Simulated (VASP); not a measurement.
Input of a VASP 6.6.1 run:

The input POSCAR:

```
GaAs3
1.0
    4.4061150000      0.0000000000      0.0000000000
    0.0000000000      4.4061150000      0.0000000000
    0.0000000000      0.0000000000      4.4061150000
As Ga
3 1
Direct
    0.0000000000      0.5000000000      0.5000000000
    0.5000000000      0.0000000000      0.5000000000
    0.5000000000      0.5000000000      0.0000000000
    0.0000000000      0.0000000000      0.0000000000
```

Contents of INCAR.step1:

```
SYSTEM = GaAs3
PREC = Accurate ; ENCUT = 550
ISMEAR = 0 ; SIGMA = 0.0133
LREAL = .FALSE. ; LASPH = .TRUE.
NELM = 120 ; NBANDS = 22
GGA = PE ; ALGO = Normal
EDIFF = 1E-5 ; LWAVE = .TRUE.
LCHARG = .FALSE. ; GGA_COMPAT = .FALSE.
```

File INCAR.step2:

```
SYSTEM = GaAs3
PREC = Accurate ; ENCUT = 550
EDIFF = 1E-6 ; ISMEAR = 0
SIGMA = 0.0133 ; LREAL = .FALSE.
LASPH = .TRUE. ; NELM = 120
ALGO = Normal ; ISIF = 2
LWAVE = .FALSE. ; LCHARG = .FALSE.
METAGGA = R2SCAN ; LMIXTAU = .TRUE.
NBANDS = 22 ; ISTART = 1
GGA_COMPAT = .FALSE.
```

File KPOINTS:

```
Automatic mesh
0
G
  4 4 4
  0 0 0
```

Potentials or basis: VASP PAW PBE potentials, release 64 (As, Ga_d).

The run is started by

```console
$ cat potpaw_PBE.64/As/POTCAR potpaw_PBE.64/Ga_d/POTCAR > POTCAR
$ cp INCAR.step1 INCAR
$ mpirun -np 1 vasp_std > vasp.out
$ cp INCAR.step2 INCAR
$ mpirun -np 1 vasp_std > vasp.out
```

Task: Estimate the band gap on the k mesh.

Result: Zero (bands 14 and 15 overlap by 4.92 eV).

Task: Predict the pressure.

Result: -6.3 GPa.

Caveat: the cell stands under tension; the PAW data sets were made with another functional, which shifts forces and pressure a little.

Cost: the r2SCAN single point behind this (4 atoms in its input) took 79 s of wall time on one MPI rank of Intel Xeon (Emerald Rapids). The host was shared with other jobs.
